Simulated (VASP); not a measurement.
# Ba8Zr8HO24 (a cell with a defect) in VASP: a series of runs

Aim: see how the results for Ba8Zr8HO24 (a cell with a defect) move with the level of theory and the settings. Levels: LDA, PBE. Tasks: single point.

Program: VASP 6.6.1. These are calculated values, not measurements. Logs are shortened: lines on timing, memory, paths and dates and some standing lists are left out, and cuts for length are marked.

### Step 1. The cell of the first run

The cell holds a defect, 41 atoms: a = 8.362 Å, b = 8.362 Å, c = 8.362 Å, α = 90.00°, β = 90.00°, γ = 90.00°.

### Step 2. Single point, LDA

INCAR reads:

```
SYSTEM = Ba8Zr8HO24
PREC     = Accurate       ! precision mode
ENCUT    = 520            ! plane-wave cutoff, eV
EDIFF    = 1E-6           ! SCF threshold, eV
ISMEAR   = -1             ! smearing method
SIGMA    = 0.05           ! smearing width, eV
LREAL    = Auto         
LASPH    = .True.         ! aspherical terms in the spheres
NELM     = 120            ! most SCF steps
ALGO     = Normal         ! electronic algorithm
ISIF     = 2              ! what is computed and relaxed
LWAVE    = .False.        ! write WAVECAR
LCHARG   = .True.         ! write CHGCAR
LELF     = .True.         ! ELF
LVHAR    = .True.       
NBANDS   = 186            ! bands
NELECT   = 320.0        
ISYM     = 0            
GGA_COMPAT= .False.
```

KPOINTS reads:

```
Automatic mesh
0
Gamma
  1 1 1
  0.25 0.25 0.25
```

POSCAR reads:

```
Ba8Zr8HO24
1.0
    8.3619610000      0.0000000000      0.0000000000
    0.0000000000      8.3619610000      0.0000000000
    0.0000000000      0.0000000000      8.3619610000
Ba Zr O H
8 8 24 1
Direct
    0.9956740000      0.9993300000      0.0025570000
    0.9934150000      0.9999080000      0.4936140000
    0.9964990000      0.4997410000      0.9986170000
    0.9853740000      0.4988480000      0.4888580000
    0.5052910000      0.9997550000      0.0021800000
    0.5090580000      0.9994420000      0.4926940000
    0.5033450000      0.4995890000      0.9971480000
    0.5140400000      0.4996580000      0.4904360000
    0.2504370000      0.2517080000      0.2505520000
    0.2507990000      0.2360190000      0.7487040000
    0.2503920000      0.7471090000      0.2509740000
    0.2507610000      0.7635000000      0.7489740000
    0.7501890000      0.2490390000      0.2449720000
    0.7504250000      0.2489760000      0.7471850000
    0.7502890000      0.7499310000      0.2451030000
    0.7505960000      0.7500860000      0.7471440000
    0.2506350000      0.2259400000      0.9955150000
    0.2497150000      0.2917000000      0.5008730000
    0.2507930000      0.7727400000      0.9957130000
    0.2491610000      0.7059970000      0.5012500000
    0.7499340000      0.2632150000      0.9967950000
    0.7506760000      0.2367640000      0.4959700000
    0.7500250000      0.7357720000      0.9968210000
    0.7508880000      0.7622590000      0.4960830000
    0.0003660000      0.2531210000      0.2469880000
    0.0017530000      0.2397450000      0.7479830000
    0.0004560000      0.7455660000      0.2473310000
    0.0018140000      0.7594710000      0.7482460000
    0.5001610000      0.2450830000      0.2482950000
    0.4989880000      0.2562310000      0.7473640000
    0.5002180000      0.7535950000      0.2484350000
    0.4989510000      0.7430860000      0.7475950000
    0.2469530000      0.9992490000      0.2768260000
    0.2583710000      0.9995820000      0.7077230000
    0.2539510000      0.4992990000      0.2155940000
    0.2428490000      0.4995860000      0.7652580000
    0.7536090000      0.9994640000      0.2324930000
    0.7425650000      0.9995550000      0.7602970000
    0.7471200000      0.4995000000      0.2579150000
    0.7577900000      0.4995030000      0.7328640000
    0.2469410000      0.5010790000      0.6468860000
```

Potentials or basis: VASP PAW LDA potentials, release 64 (Ba_sv, Zr_sv, O, H).

On the command line:

```console
> cat potpaw_LDA.64/Ba_sv/POTCAR potpaw_LDA.64/Zr_sv/POTCAR potpaw_LDA.64/O/POTCAR potpaw_LDA.64/H/POTCAR > POTCAR
> mpirun -np 1 vasp_std > vasp.out
```

OUTCAR:

```text
SYSTEM = Ba8Zr8HO24
   PREC = Accurate
   ENCUT = 520
   EDIFF = 1E-6
   ISMEAR = -1
   LREAL = Auto
   LASPH = .True.
   NELM = 120
   ISIF = 2
   NELECT = 320.0
   ISYM = 0

 ion  position               nearest neighbor table
   1  0.996  0.999  0.003-  37 2.79  17 2.85  19 2.85  28 2.92  26 2.93  38 2.93  25 2.95  27 2.95
                            23 3.01  21 3.02  33 3.11  34 3.30  15 3.56  13 3.56  12 3.60  10 3.60
   2  0.993  1.000  0.494-  33 2.79  22 2.84  24 2.84  34 2.85  26 2.92  28 2.93  25 2.96  27 2.96
                            37 2.96  38 3.06  18 3.25  20 3.26  13 3.58  15 3.58  14 3.60  16 3.60
   3  0.996  0.500  0.999-  35 2.82  36 2.84  23 2.85  21 2.86  27 2.92  25 2.93  40 2.99  39 3.01
                            28 3.02  26 3.02  19 3.12  17 3.12  15 3.59  13 3.59  16 3.61  14 3.61
   4  0.985  0.499  0.489-  41 2.56  39 2.77  40 2.79  20 2.81  18 2.81  25 2.89  27 2.89  22 2.94
                            24 2.95  26 3.07  28 3.08  36 3.16  35 3.20  13 3.52  15 3.53  14 3.59
   5  0.505  1.000  0.002-  37 2.83  38 2.83  17 2.85  19 2.85  29 2.91  31 2.91  21 3.01  23 3.01
                            32 3.02  30 3.02  33 3.15  34 3.21  13 3.56  15 3.56  12 3.59  10 3.60
   6  0.509  0.999  0.493-  34 2.76  22 2.83  24 2.83  33 2.84  29 2.90  31 2.90  38 2.97  37 2.99
                            32 3.02  30 3.03  18 3.27  20 3.28  15 3.56  13 3.57  16 3.60  14 3.60
   7  0.503  0.500  0.997-  35 2.77  23 2.86  21 2.86  32 2.92  36 2.92  30 2.92  39 2.98  31 2.99
                            29 2.99  40 3.07  19 3.11  17 3.11  13 3.60  15 3.60  14 3.61  16 3.61
   8  0.514  0.500  0.490-  41 2.59  39 2.75  20 2.81  18 2.81  40 2.87  31 2.94  29 2.94  24 2.96
                            22 2.96  30 2.96  32 2.96  35 3.16  36 3.23  15 3.53  13 3.54  16 3.59
   9  0.250  0.252  0.251-  29 2.09  35 2.09  25 2.09  18 2.12  33 2.12  17 2.14   4 3.63   8 3.63
                             2 3.63   6 3.64   3 3.64   7 3.64   1 3.65   5 3.65
  10  0.251  0.236  0.749-  34 2.01  17 2.07  30 2.08  26 2.08  18 2.12  36 2.21  41 2.37   5 3.60
                             1 3.60   2 3.62   6 3.63   7 3.69   3 3.71   8 3.79   4 3.80
  11  0.250  0.747  0.251-  31 2.09  27 2.09  35 2.09  33 2.12  20 2.12  19 2.15   8 3.63   4 3.63
                             2 3.63   6 3.64   3 3.64   7 3.64   1 3.65   5 3.65
  12  0.251  0.764  0.749-  34 2.01  19 2.06  28 2.08  32 2.08  20 2.13  36 2.21  41 2.35   5 3.59
                             1 3.60   2 3.62   6 3.63   7 3.69   3 3.71   8 3.79   4 3.81
  13  0.750  0.249  0.245-  21 2.08  37 2.09  29 2.09  25 2.09  39 2.10  22 2.10   4 3.52   8 3.54
                             5 3.56   1 3.56   6 3.57   2 3.58   3 3.59   7 3.60
  14  0.750  0.249  0.747-  38 2.09  21 2.09  40 2.10  26 2.10  22 2.10  30 2.10   4 3.59   8 3.59
                             6 3.60   2 3.60   7 3.61   3 3.61   5 3.62   1 3.62
  15  0.750  0.750  0.245-  23 2.08  37 2.09  31 2.09  27 2.09  39 2.10  24 2.10   4 3.53   8 3.53
                             1 3.56   5 3.56   6 3.56   2 3.58   3 3.59   7 3.60
  16  0.751  0.750  0.747-  38 2.09  23 2.09  40 2.10  24 2.10  28 2.10  32 2.11   8 3.59   4 3.60
                             6 3.60   2 3.60   3 3.61   7 3.61   1 3.62   5 3.62
  17  0.251  0.226  0.996-  10 2.07   9 2.14   5 2.85   1 2.85   7 3.11   3 3.12
  18  0.250  0.292  0.501-   9 2.12  10 2.12   4 2.81   8 2.81   2 3.25   6 3.27
  19  0.251  0.773  0.996-  12 2.06  11 2.15   5 2.85   1 2.85   7 3.11   3 3.12
  20  0.249  0.706  0.501-  11 2.12  12 2.13   4 2.81   8 2.81   2 3.26   6 3.28
  21  0.750  0.263  0.997-  13 2.08  14 2.09   7 2.86   3 2.86   5 3.01   1 3.02
  22  0.751  0.237  0.496-  13 2.10  14 2.10   6 2.83   2 2.84   4 2.94   8 2.96
[... 11 lines left out ...]
  34  0.258  1.000  0.708-  12 2.01  10 2.01   6 2.76   2 2.85   5 3.21   1 3.30
  35  0.254  0.499  0.216-   9 2.09  11 2.09   7 2.77   3 2.82   8 3.16   4 3.20
  36  0.243  0.500  0.765-  41 0.99  10 2.21  12 2.21   3 2.84   7 2.92   4 3.16   8 3.23
  37  0.754  0.999  0.232-  15 2.09  13 2.09   1 2.79   5 2.83   2 2.96   6 2.99
  38  0.743  1.000  0.760-  14 2.09  16 2.09   5 2.83   1 2.93   6 2.97   2 3.06
  39  0.747  0.499  0.258-  15 2.10  13 2.10   8 2.75   4 2.77   7 2.98   3 3.01
  40  0.758  0.500  0.733-  14 2.10  16 2.10   4 2.79   8 2.87   3 2.99   7 3.07
  41  0.247  0.501  0.647-  36 0.99  12 2.35  10 2.37   4 2.56   8 2.59

IMPORTANT INFORMATION: All symmetrisations will be switched off!
NOSYMM: (Re-)initialisation of all symmetry stuff for point group C_1.

----------------------------------------------------------------------------------------

                                     Primitive cell

  volume of cell :     584.6883

  direct lattice vectors                    reciprocal lattice vectors
     8.361961000  0.000000000  0.000000000     0.119589173  0.000000000  0.000000000
     0.000000000  8.361961000  0.000000000     0.000000000  0.119589173  0.000000000
     0.000000000  0.000000000  8.361961000     0.000000000  0.000000000  0.119589173

  length of vectors
     8.361961000  8.361961000  8.361961000     0.119589173  0.119589173  0.119589173

  position of ions in fractional coordinates (direct lattice)
     0.995674000  0.999330000  0.002557000
     0.993415000  0.999908000  0.493614000
     0.996499000  0.499741000  0.998617000
     0.985374000  0.498848000  0.488858000
[... 101 lines left out ...]
     0.250000000  0.250000000  0.250000000

 Subroutine IBZKPT returns following result:
 ===========================================

 Found      4 irreducible k-points:

 Following reciprocal coordinates:
            Coordinates               Weight
  0.250000  0.250000  0.250000      2.000000
 -0.250000  0.250000  0.250000      2.000000
 -0.250000 -0.250000  0.250000      2.000000
  0.250000 -0.250000  0.250000      2.000000
   k-points           NKPTS =      4   k-points in BZ     NKDIM =      4   number of bands    NBANDS=    186
   number of dos      NEDOS =    301   number of ions     NIONS =     41
   total plane-waves  NPLWV = 262144
   dimension x,y,z NGX =    64 NGY =   64 NGZ =   64
   dimension x,y,z NGXF=   128 NGYF=  128 NGZF=  128
   ions per type =               8   8  24   1
   NGX,Y,Z   is equivalent  to a cutoff of  12.72, 12.72, 12.72 a.u.
   NGXF,Y,Z  is equivalent  to a cutoff of  25.45, 25.45, 25.45 a.u.
 SYSTEM =  Ba8Zr8HO24
   PREC   = accura    normal or accurate (medium, high low for compatibility)
   ISTART =      0    job   : 0-new  1-cont  2-samecut
   ICHARG =      2    charge: 1-file 2-atom 10-const
   ISPIN  =      1    spin polarized calculation?
   LNONCOLLINEAR =      F non collinear calculations
   LSORBIT =      F    spin-orbit coupling
   LASPH  =      T    aspherical Exc in radial PAW
   ENCUT  =  520.0 eV  38.22 Ry    6.18 a.u.  15.55 15.55 15.55*2*pi/ulx,y,z
   NELM   =    120;   NELMIN=  2; NELMDL= -5     # of ELM steps
   EDIFF  = 0.1E-05   stopping-criterion for ELM
   LREAL  =      T    real-space projection
   EDIFFG = 0.1E-04   stopping-criterion for IOM
   NSW    =      0    number of steps for IOM
   IBRION =     -1    ionic relax: 0-MD 1-quasi-New 2-CG
   NFREE  =      0    steps in history (QN), initial steepest desc. (CG)
   ISIF   =      2    stress and relaxation
   ISYM   =      0    0-nonsym 1-usesym 2-fastsym
   POTIM  = 0.5000    time-step for ionic-motion
   TEBEG  =    0.0;   TEEND  =   0.0 temperature during run
   PSTRESS=    0.0 pullay stress
   NELECT =     320.0000    total number of electrons
   NUPDOWN=      -1.0000    fix difference up-down
   EMIN   =  10.00;   EMAX   =-10.00  energy-range for DOS
   EFERMI =   0.00;   METHOD = LEGACY
   ISMEAR =    -1;   SIGMA  =   0.05  broadening in eV -4-tet -1-fermi 0-gaus
   EFERMI_NEDOS =   21; number of points for ismear=-14 and -15
   IALGO  =     38    algorithm
   IMIX   =      4    mixing-type and parameters
     AMIX     =   0.40;   BMIX     =  1.00
     AMIX_MAG =   1.60;   BMIX_MAG =  1.00
  volume/ion in A,a.u.               =      14.26        96.24
  Fermi-wavevector in a.u.,A,eV,Ry     =   1.339111  2.530553 24.398228  1.793219
  Thomas-Fermi vector in A             =   2.467529
   LORBIT       =      0    0 simple, 1 ext, 2 COOP (PROOUT), +10 PAW based schemes
   GGA     = CA    functional components
   LHFCALC =     F    Hartree Fock is set to
   AEXX    =    0.0000 exact exchange contribution
   IVDW    =     0    specifies the selected vdW correction
   LEPSILON=     F    determine dielectric tensor
   LRPA    =     F    only Hartree local field effects (RPA)
 non-spin polarized calculation
  energy-cutoff  :      520.00
  volume of cell :      584.69
 maximum number of plane-waves:     15747
 NGX is ok and might be reduce to    64
   NGX = 31   NGY = 31   NGZ = 31

 number of electron     320.0000023 magnetization

 Free energy of the ion-electron system (eV)
  ---------------------------------------------------
  ext. energy  EPLUGINS =         0.00000000
  ---------------------------------------------------
  free energy    TOTEN  =      -374.40011397 eV

  energy without entropy =     -374.40011397  energy(sigma->0) =     -374.40011397

 E-fermi :   4.6653     XC(G=0): -11.2711

 val. band max:        3.3355786821   @ k =  -0.2500  -0.2500   0.2500
 cond. band min:       7.2757236955   @ k =  -0.2500  -0.2500   0.2500
 fundamental gap:      3.9401450134
 Fermi energy:         4.6653473307

 k-point     1 :       0.2500    0.2500    0.2500
  band No.  band energies     occupation
      1     -43.2854      2.00000
      2     -43.2812      2.00000
      3     -43.1647      2.00000
      4     -43.1598      2.00000
      5     -43.0708      2.00000
      6     -43.0682      2.00000
[... 689 lines left out ...]
    171       8.7262      0.00000
    172       8.7447      0.00000
 [bands above 172 left out]

------------------------ aborting loop because EDIFF is reached ----------------------------------------

  FORCE on cell =-STRESS in cart. coord.  units (eV):
  Direction    XX          YY          ZZ          XY          YZ          ZX
  --------------------------------------------------------------------------------------
  -------------------------------------------------------------------------------------
  Total      -13.7394387    -14.4600787    -20.4297012     -0.0063989      0.1027179     -0.3137664
  in kB      -37.6491486    -39.6238642    -55.9819709     -0.0175345      0.2814702     -0.8597905
  external PRESSURE =     -44.4183279 kB  Pullay stress =       0.0000000 kB

 VOLUME and BASIS-vectors are now :
 -----------------------------------------------------------------------------
  energy-cutoff  :      520.00
  volume of cell :      584.69
      direct lattice vectors                 reciprocal lattice vectors
     8.361961000  0.000000000  0.000000000     0.119589173  0.000000000  0.000000000
     0.000000000  8.361961000  0.000000000     0.000000000  0.119589173  0.000000000
     0.000000000  0.000000000  8.361961000     0.000000000  0.000000000  0.119589173

 POSITION                                       TOTAL-FORCE (eV/Angst)
 -----------------------------------------------------------------------------------
      8.32579      8.35636      0.02138         0.006439      0.009089     -0.023300
      8.30690      8.36119      4.12758        -0.003205     -0.015581      0.030205
      8.33269      4.17881      8.35040         0.017588     -0.007462     -0.022932
      8.23966      4.17135      4.08781         0.006179      0.019642      0.000533
      4.22522      8.35991      0.01823        -0.008269     -0.013953      0.007316
      4.25672      8.35730      4.11989         0.004330      0.010635     -0.012161
[... 33 lines left out ...]
      6.33661      4.17682      6.12818        -0.015645      0.002532      0.013442
      2.06491      4.19000      5.40924         0.022584      0.001017     -0.246790
 -----------------------------------------------------------------------------------
    total drift:                                0.002145     -0.002353     -0.009746

  FREE ENERGIE OF THE ION-ELECTRON SYSTEM (eV)
  ---------------------------------------------------
  free  energy   TOTEN  =      -374.4001139694 eV

  energy  without entropy=     -374.4001139693  energy(sigma->0) =     -374.40011397
```

Run time: 13 min. Hardware: 1 thread of Oxide Virtual Turin-like, shared host; peak memory 0.58 GiB.

Results:

| Quantity | Value |
| --- | --- |
| Free energy | -374.4001 eV |
| Largest force | 0.248 eV/Å |

Forces on the atoms (eV/Å):
```
Ba   0.006  0.009 -0.023
Ba  -0.003 -0.016  0.030
Ba   0.018 -0.007 -0.023
Ba   0.006  0.020  0.001
Ba  -0.008 -0.014  0.007
Ba   0.004  0.011 -0.012
Ba  -0.018  0.007 -0.031
Ba   0.000 -0.013  0.028
Zr  -0.002  0.012  0.007
Zr  -0.018  0.029 -0.017
Zr  -0.006 -0.018 -0.013
Zr  -0.012 -0.044  0.004
Zr  -0.004  0.000 -0.005
Zr   0.006  0.005  0.000
Zr   0.000  0.001 -0.004
Zr  -0.004 -0.005 -0.001
O    0.011  0.032 -0.007
O   -0.007 -0.033  0.015
O    0.000 -0.027 -0.003
O    0.021  0.039  0.016
O    0.003 -0.019  0.000
O    0.003  0.017  0.005
O    0.006  0.019  0.009
O   -0.006 -0.018 -0.002
O    0.003 -0.015  0.009
O    0.004  0.018 -0.005
O   -0.001  0.019 -0.007
O   -0.002 -0.015  0.004
O    0.004  0.019 -0.001
O   -0.005 -0.024  0.003
O   -0.006 -0.019  0.012
O    0.000  0.022 -0.012
O   -0.004  0.003 -0.039
O   -0.003  0.006  0.055
O   -0.001  0.008  0.062
O    0.002 -0.006  0.192
O    0.000  0.003  0.025
O    0.007 -0.002 -0.015
O    0.001 -0.007 -0.028
O   -0.016  0.003  0.013
H    0.023  0.001 -0.247
```

Caveat: the cell carries a net charge on a neutralising background, which shifts energy and pressure; the cell is charged against a uniform background, so pressure and absolute levels hang on convention; spin-orbit coupling is left out, which moves the levels of the heavy elements.

### Step 3. Single point, PBE

INCAR reads:

```
PREC = Accurate ; ENCUT = 520
EDIFF = 1E-6 ; ISMEAR = -1
SIGMA = 0.05 ; LREAL = Auto
LASPH = True ; NELM = 120
ALGO = Normal ; ISIF = 2
LWAVE = False ; LCHARG = False
GGA = PE ; NBANDS = 186
NELECT = 320.0 ; ISYM = 0
GGA_COMPAT = False
```

KPOINTS is that of step 2.

POSCAR is that of step 2.

Potentials or basis: VASP PAW PBE potentials, release 64 (Ba_sv, Zr_sv, O, H).

On the command line:

```console
> cat potpaw_PBE.64/Ba_sv/POTCAR potpaw_PBE.64/Zr_sv/POTCAR potpaw_PBE.64/O/POTCAR potpaw_PBE.64/H/POTCAR > POTCAR
> mpirun -np 1 vasp_std > vasp.out
```

It took 23 min on 1 thread of Oxide Virtual Turin-like, shared host; peak memory 0.72 GiB.

It converged, with:

| Item | Value |
| --- | --- |
| Free energy | -341.7283 eV |
| Largest force | 0.158 eV/Å |

Forces in eV/Å, atoms in the order of the input:
```
Ba   0.034  0.009 -0.042
Ba   0.022 -0.018  0.036
Ba   0.017 -0.009 -0.033
Ba   0.041  0.021  0.030
Ba  -0.040 -0.016 -0.016
Ba  -0.025  0.009 -0.001
Ba  -0.017  0.006 -0.033
Ba  -0.029 -0.014  0.047
Zr  -0.002 -0.011  0.032
Zr  -0.018  0.004 -0.029
Zr  -0.005  0.003  0.013
Zr  -0.011 -0.020 -0.010
Zr  -0.005  0.000 -0.002
Zr   0.007  0.005 -0.005
Zr  -0.001  0.000 -0.001
Zr  -0.004 -0.007 -0.006
O    0.009  0.031  0.015
O   -0.007 -0.049 -0.012
O   -0.002 -0.027  0.021
O    0.016  0.065 -0.006
O    0.003 -0.015 -0.012
O    0.002  0.008  0.011
O    0.005  0.017 -0.006
O   -0.006 -0.007  0.006
O    0.010 -0.017  0.000
O    0.001  0.029 -0.004
O    0.004  0.021 -0.013
O   -0.006 -0.029  0.003
O   -0.003  0.019 -0.011
O   -0.001 -0.010  0.002
O   -0.013 -0.013  0.000
O    0.006  0.006 -0.014
O   -0.003  0.004 -0.026
O    0.003  0.007  0.021
O    0.001  0.007  0.034
O    0.008  0.000 -0.136
O    0.007  0.001  0.019
O    0.006 -0.001 -0.005
O   -0.004 -0.007 -0.054
O   -0.011  0.005  0.031
H    0.010 -0.007  0.157
```

Levels at points of the mesh, in eV from the Fermi level:
```csv
k point,band 156,band 157,band 158,band 159,band 160,band 161,band 162,band 163,band 164,band 165
"(0.25, 0.25, 0.25)",-1.55,-1.46,-1.43,-1.37,-1.35,2.69,2.72,2.75,2.97,2.99
```

Caveat: the cell carries a net charge on a neutralising background, which shifts energy and pressure; the cell is charged against a uniform background, so pressure and absolute levels hang on convention; spin-orbit coupling is left out, which moves the levels of the heavy elements.
